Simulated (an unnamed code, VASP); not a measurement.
## One calculation of Be, two programs

Contents of INCAR:

```
PREC = Accurate
ENCUT = 520
EDIFF = 1E-7
ISMEAR = 0
SIGMA = 0.15
LREAL = F
LASPH = T
NELM = 60
ALGO = Normal
ISIF = 2
LWAVE = F
LCHARG = T
GGA = PS
LELF = T
LVHAR = T
NBANDS = 9
```

File KPOINTS:

```
regular mesh
0
Gamma
  24 24 14
```

The input POSCAR:

```
Be
1.0
    2.3339945147      0.0000000000      0.0000000000
   -1.1669972574      2.0212985420      0.0000000000
    0.0000000000      0.0000000000      3.6549135000
Be
2
Direct
    0.3333333333      0.6666666667      0.2500000000
    0.6666666667      0.3333333333      0.7500000000
```

Input for the unnamed code:

```yaml
crystal:
  lattice:
    - [2.3339945147, 0.0, 0.0]
    - [-1.1669972574, 2.021298542, 0.0]
    - [0.0, 0.0, 3.6549135]
  atoms:
    - { symbol: Be, position: [0.3333333333, 0.6666666667, 0.25] }
    - { symbol: Be, position: [0.6666666667, 0.3333333333, 0.75] }
basis:
  ecutwfc: 420
kpoints:
  mp_grid: { grid: [24, 24, 14] }
hamiltonian:
  xc: pbesol
scf:
  occupations: { method: gaussian, width: 0.15 }
output:
  forces: true
  stress: true
  eigenvalues: true
```

Change from the starting cell: strain +0.015 along x and y, +0.015 along z, atoms carried along.

Alike in both runs: task single point; functional PBEsol; k mesh 24 × 24 × 14; occupations gaussian, width 0.15 eV; no spin polarisation.

|  | VASP | unnamed code |
| --- | --- | --- |
| version | VASP 6.6.1 | unnamed code |
| potentials or method | VASP PAW PBE potentials, release 64 (Be) | scalar-relativistic, plane waves, PAW |
| plane-wave cutoff (eV) | 520 | 420 |
| valence electrons in the cell | 4 | 4 |

|  | VASP | unnamed code | unnamed code less VASP |
| --- | --- | --- | --- |
| gap on the k mesh at the Fermi level (eV) | none | none | - |
| pressure (GPa) | -9.8 | -10.1 | -0.29 |
| traceless stress, the component that is largest in VASP (GPa) | 0.21 | 0.17 | -0.044 |

VASP's potentials were made for PBE, not for PBEsol. A gap of «none» marks a metal or a gap that the smearing closes.

Run times:

- unnamed code: 3.5 s of wall time on 1 thread of an Arm Neoverse V1, started by `dft run input.yaml --threads 1 --pin off --max-ram 2560MiB --backend cpu --events-out ev --progress --plain --runs-dir out`.

Each run was timed once on a host shared with other jobs, which can slow it. A time includes anything else that the run computed. The unnamed code was a development build.
